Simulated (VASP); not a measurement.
Write the native input for VASP 6.6.1 that does the following.

| Item | Value |
| --- | --- |
| Task | single point |
| Functional | PBEsol |
| Dispersion | D3(BJ) |
| Potentials or basis | VASP PAW PBE potentials, release 64 (O_h, C_h) |
| Cutoff | 1340 eV |
| k mesh | 9 × 9 × 9 |
| Occupations | fermi-dirac, width 0.05 eV |
| Spin | no spin polarisation |
| Dipole correction | no |
| Further INCAR settings | ALGO = Normal; EDIFF = 1e-06; NBANDS = 25 |

The structure of CO2 lies in POSCAR:

```
CO2
1.0
   -1.9502647941      1.9502647941      2.9649579569
    1.9502647941     -1.9502647941      2.9649579569
    1.9502647941      1.9502647941     -2.9649579569
O C
4 2
Direct
    0.8750000000      0.9560265991      0.5810265991
    0.3750000000      0.2939734009      0.4189734009
    0.0439734009      0.6250000000      0.9189734009
    0.7060265991      0.1250000000      0.0810265991
    0.0000000000      0.0000000000      0.0000000000
    0.7500000000      0.2500000000      0.5000000000
```

These files were run (other wordings do the same):

INCAR

```
ALGO = Normal
EDIFF = 1E-6
ENCUT = 1340
GGA = PS
GGA_COMPAT = False
ISIF = 2
ISMEAR = -1
IVDW = 12
LASPH = True
LCHARG = True
LELF = True
LREAL = False
LVHAR = True
LWAVE = False
NBANDS = 25
NELM = 120
PREC = Accurate
SIGMA = 0.05
```

KPOINTS

```
k-points
0
Gamma
  9 9 9
```

Potentials or basis: VASP PAW PBE potentials, release 64 (O_h, C_h).

The run is started by

```console
$ cat potpaw_PBE.64/O_h/POTCAR potpaw_PBE.64/C_h/POTCAR > POTCAR
$ mpirun -np 1 vasp_std > vasp.out
```

Results of the run:

| Property | Result |
| --- | --- |
| Pressure | 0.0 GPa |
| Largest force | 0.028 eV/Å |
| Band gap on the k mesh | 7.66 eV (least direct gap 8.05 eV) |
| Dispersion energy per atom | -0.069 eV |

Caveat: the PAW data sets were made with another functional, which shifts forces and pressure a little.

Wall time 6.4 min on 1 thread of AMD EPYC 7R13 Processor (Zen 3), on a shared host, peak memory 0.46 GiB.
